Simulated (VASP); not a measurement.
Crystal: Hf3NbO.

```
Hf Nb O
1.0
     2.37880    1.37340    4.59946
    -2.37880    1.37340    4.59946
     0.00000   -2.74680    4.59946
Hf Nb O
3 1 1
Direct
  0.50000 0.50000 0.00000
  0.00000 0.50000 0.50000
  0.50000 0.00000 0.50000
  0.50000 0.50000 0.50000
  0.00000 0.00000 0.00000
```

The cell was generated, and may not be a known phase.

* Program: VASP 6.6.1
* Task: relaxation of cell and atoms
* Functional: PBE
* Potentials or basis: VASP PAW PBE potentials, release 64 (Hf_pv, Nb_sv, O)
* Cutoff: 600 eV
* k mesh: 6 × 6 × 6
* Occupations: gaussian, width 0.1 eV
* Spin: no spin polarisation

At the start: pressure 40.4 GPa; volume 18.03 Å³/atom.

Question: How do energy, volume and symmetry change on relaxing?

Answer: Over 9 steps the energy falls by 742.6 meV/atom and the volume is 24.42 Å³/atom (+35.4 %); space group R-3m (No. 166, to 0.1 Å) before and after.

Step by step:
```tsv
step	energy change (eV)	largest force (eV/Å)	pressure (GPa)	volume (Å³)
1	0.0000	0.0000	40.40	90.16
2	-1.9541	0.0000	-11.62	162.28
3	-3.6478	0.0000	-0.72	124.86
4	-3.6477	0.0000	-0.32	124.09
5	-3.6814	0.0000	0.03	122.86
6	-3.7063	0.0000	0.70	120.99
7	-3.7073	0.0000	0.92	120.47
8	-3.7114	0.0000	-0.52	123.01
9	-3.7132	0.0000	-0.02	122.09
```

Final structure:
```
Hf Nb O
1.0
     2.77138    1.60006    4.58895
    -2.77138    1.60006    4.58895
     0.00000   -3.20011    4.58895
Hf Nb O
3 1 1
Direct
  0.50000 0.50000 0.00000
  0.00000 0.50000 0.50000
  0.50000 0.00000 0.50000
  0.50000 0.50000 0.50000
  0.00000 0.00000 0.00000
```

Caveat: the volume moved by over 15 % at a fixed basis, so the end points are rough.

Timing: the PBE cell relaxation behind this (5 atoms in its input) took 24 min on one MPI rank of virtual AMD Turin. Launch command: `mpirun -np 1 vasp_std > vasp.out`. The host was shared with other jobs, which can slow a run.
